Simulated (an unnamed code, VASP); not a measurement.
# GaN in VASP and in the unnamed code

```xyz
2
Lattice="0.0000 2.1352 2.1352 2.1352 0.0000 2.1352 2.1352 2.1352 0.0000" Properties=species:S:1:pos:R:3 pbc="T T T"
Ga    0.0000    0.0000    0.0000
N     2.1352    2.1352    2.1352
```

Alike in both runs: task single point; functional r2SCAN; k mesh 12 × 12 × 12; occupations gaussian, width 0.05 eV; no spin polarisation.

```csv
,VASP,unnamed code
version,VASP 6.6.1,unnamed code
potentials or method,"VASP PAW PBE potentials, release 64 (Ga_d, N_h)","scalar-relativistic, plane waves, PAW"
plane-wave cutoff (eV),1460,500
valence electrons in the cell,18,18
```

|  | VASP | unnamed code | unnamed code less VASP |
| --- | --- | --- | --- |
| gap on the k mesh at the Fermi level (eV) | 0.89 | 0.91 | +0.017 |
| least direct gap on the mesh (eV) | 2.91 | 2.89 | -0.026 |
| pressure (GPa) | -7.6 | -8.5 | -0.89 |

VASP's potentials were made for PBE, not for r2SCAN.

Cost of the runs:

|  | VASP | unnamed code |
| --- | --- | --- |
| wall time | not given | 2.7 s |
| run on | 1 core | 1 thread |
| processor | AMD EPYC 7R13 (Zen 3) | Intel Xeon at 2.7 GHz |
| launch command | `mpirun -np 1 vasp_std > vasp.out` | `dft run input.yaml --threads 1 --pin off --max-ram 2560MiB --backend cpu --events-out ev --progress --plain --runs-dir out` |

Each run was timed once on a shared host, so it is rough. A time includes anything else that the run computed. The unnamed code was a development build.
